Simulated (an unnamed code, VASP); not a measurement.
# Cd2SO: VASP beside the unnamed code

File POSCAR:

```
Cd2SO
1.0
    3.9189704526      0.0000000000      0.0000000000
    0.0000000000      3.9189704526      0.0000000000
    0.0000000000      0.0000000000      5.2880412584
O Cd S
1 2 1
Direct
    0.0000000000      0.0000000000      0.0000000000
    0.0000000000      0.5000000000      0.7968472731
    0.5000000000      0.0000000000      0.2031527269
    0.5000000000      0.5000000000      0.5000000000
```

The input INCAR.step1:

```
ALGO     = Normal         # electronic algorithm
EDIFF    = 1E-4           # SCF threshold, eV
ENCUT    = 520            # plane-wave cutoff, eV
GGA      = PE             # functional
ISMEAR   = -1             # smearing method
LASPH    = True           # aspherical terms in the spheres
LCHARG   = False          # write CHGCAR
LREAL    = False          # projectors in reciprocal space
LWAVE    = True           # write WAVECAR
NBANDS   = 26             # bands
NELM     = 100            # most SCF steps
PREC     = Accurate       # precision mode
SIGMA    = 0.02           # smearing width, eV
```

File INCAR.step2:

```
ALGO     = Normal         # electronic algorithm
EDIFF    = 1E-7           # SCF threshold, eV
ENCUT    = 520            # plane-wave cutoff, eV
ISIF     = 2              # what is computed and relaxed
ISMEAR   = -1             # smearing method
ISTART   = 1            
LASPH    = True           # aspherical terms in the spheres
LCHARG   = False          # write CHGCAR
LMIXTAU  = True         
LREAL    = False          # projectors in reciprocal space
LWAVE    = False          # write WAVECAR
METAGGA  = R2SCAN         # meta-GGA
NBANDS   = 26             # bands
NELM     = 100            # most SCF steps
PREC     = Accurate       # precision mode
SIGMA    = 0.02           # smearing width, eV
```

Contents of KPOINTS:

```
k-points
0
Gamma
  6 6 4
```

Input for the unnamed code:

```yaml
crystal:
  lattice:
    - [3.9189704526, 0.0, 0.0]
    - [0.0, 3.9189704526, 0.0]
    - [0.0, 0.0, 5.2880412584]
  atoms:
    - { symbol: O, position: [0.0, 0.0, 0.0] }
    - { symbol: Cd, position: [0.0, 0.5, 0.7968472731] }
    - { symbol: S, position: [0.5, 0.5, 0.5] }
    - { symbol: Cd, position: [0.5, 0.0, 0.2031527269] }
kpoints:
  mp_grid: { grid: [6, 6, 4] }
hamiltonian:
  xc: r2scan
scf:
  occupations: { method: fermi_dirac, width: 0.02 }
  n_extra_bands: 5
output:
  forces: true
  stress: true
  eigenvalues: true
```

Alike in both runs: task single point; functional r2SCAN; k mesh 6 × 6 × 4; occupations fermi-dirac, width 0.02 eV; no spin polarisation.

```csv
,VASP,unnamed code
version,VASP 6.6.1,unnamed code
potentials or method,"VASP PAW PBE potentials, release 64 (O, Cd, S)","plane waves, PAW"
plane-wave cutoff (eV),520,500
valence electrons in the cell,36,52
```

|  | VASP | unnamed code | unnamed code less VASP |
| --- | --- | --- | --- |
| pressure (GPa) | 0.7 | 0.0 | -0.73 |
| rms of the force components (eV/Å) | 0.018 | 0.000 | -0.0184 |

VASP's potentials were made for PBE, not for r2SCAN. VASP's potentials hold 36 valence electrons a cell and the unnamed code's 52, so a difference there can come from the potentials and not from the codes.

How long it took:

|  | VASP | unnamed code |
| --- | --- | --- |
| wall time | not given | 8.4 s |
| run on | 1 core | 2 threads |
| processor | Intel Xeon 8259CL | Arm Neoverse V1 |
| launch command | `mpirun -np 1 vasp_std > vasp.out` | `dft run input.yaml --threads 2 --pin off --max-ram 2764MiB --backend cpu --events-out ev --progress --plain --runs-dir out` |

Each run was timed once on a shared host, so it is rough. A run may also have computed things that aren't shown. The unnamed code was a development build. These times show the scale of the cost.
